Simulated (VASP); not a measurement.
W:

```
CELL_PARAMETERS angstrom
-1.58234 1.58234 1.58234
1.58234 -1.58234 1.58234
1.58234 1.58234 -1.58234
ATOMIC_POSITIONS crystal
W 0.00000 0.00000 0.00000
```

```yaml
Program: VASP 6.6.1
Task: relaxation of cell and atoms
Functional: LDA
Potentials_or_basis: VASP PAW LDA potentials, release 64 (W_sv)
Cutoff: 500 eV
k_mesh: 22 × 22 × 22
Occupations: fermi-dirac, width 0.05 eV
Spin: no spin polarisation
```

At the start: pressure -7.1 GPa; volume 15.85 Å³/atom.

**Question.** Where does the relaxation end?

**Answer.** Over 7 steps the energy falls by 7.8 meV/atom and the volume is 15.50 Å³/atom (-2.2 %); space group Im-3m (No. 229, to 0.1 Å) before and after.

Step by step:
```csv
step,energy change (eV),largest force (eV/Å),pressure (GPa),volume (Å³)
1,0.0000,0.0000,-7.07,15.85
2,0.1040,0.0000,31.97,14.30
3,-0.0078,0.0000,-0.26,15.51
4,-0.0078,0.0000,-0.05,15.50
5,-0.0078,0.0000,0.11,15.49
6,-0.0078,0.0000,-0.29,15.51
7,-0.0078,0.0000,0.00,15.50
```

Final structure:
```
W
1.0
    -1.57068    1.57068    1.57068
     1.57068   -1.57068    1.57068
     1.57068    1.57068   -1.57068
W
1
Direct
  0.00000 0.00000 0.00000
```

Run time: the LDA cell relaxation behind this took 2.6 min of wall time on one MPI rank of Intel Xeon 8481C. Command: `mpirun -np 1 vasp_std > vasp.out`. The host was shared with other jobs, which can slow a run.
